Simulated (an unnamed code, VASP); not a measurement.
Al2O3: VASP beside the unnamed code

```
Al O
1.0
     1.37516    0.79395    6.86895
    -1.37516    0.79395    6.86895
     0.00000   -1.58790    6.86895
Al O
2 3
Direct
  0.80706 0.80706 0.80706
  0.30674 0.30674 0.30674
  0.97183 0.97183 0.97183
  0.41788 0.41788 0.41788
  0.19349 0.19349 0.19349
```

Alike in both runs: task single point; functional PBEsol; k mesh 12 × 12 × 12; occupations gaussian, width 0.05 eV; no spin polarisation.

|  | VASP | unnamed code |
| --- | --- | --- |
| version | VASP 6.6.1 | unnamed code |
| potentials or method | VASP PAW PBE potentials, release 64 (Al, O) | scalar-relativistic, plane waves, PAW |
| plane-wave cutoff (eV) | 600 | 420 |
| valence electrons in the cell | 24 | 24 |

|  | VASP | unnamed code | unnamed code less VASP |
| --- | --- | --- | --- |
| gap on the k mesh at the Fermi level (eV) | 2.90 | 2.84 | -0.052 |
| pressure (GPa) | 25.4 | 24.7 | -0.77 |
| traceless stress, the component that is largest in VASP (GPa) | -78.01 | -76.86 | +1.147 |
| rms of the force components (eV/Å) | 0.314 | 0.314 | 0.0000 |

VASP's potentials were made for PBE, not for PBEsol. Atom by atom the forces differ by 0.002 eV/Å (rms over components).

Time and hardware:

|  | VASP | unnamed code |
| --- | --- | --- |
| wall time | not given | 26 s |
| run on | 1 core | 1 thread |
| processor | Intel Xeon 8259CL | Intel Xeon at 2.5 GHz (Skylake/Cascade Lake) |
| launch command | `mpirun -np 1 vasp_std > vasp.out` | `dft run input.yaml --threads 1 --pin off --max-ram 2560MiB --backend cpu --events-out ev --progress --plain --runs-dir out` |

Each run was timed once on a shared host, so it is rough. A time includes anything else that the run computed. The unnamed code was a development build. These times show the scale of the cost.
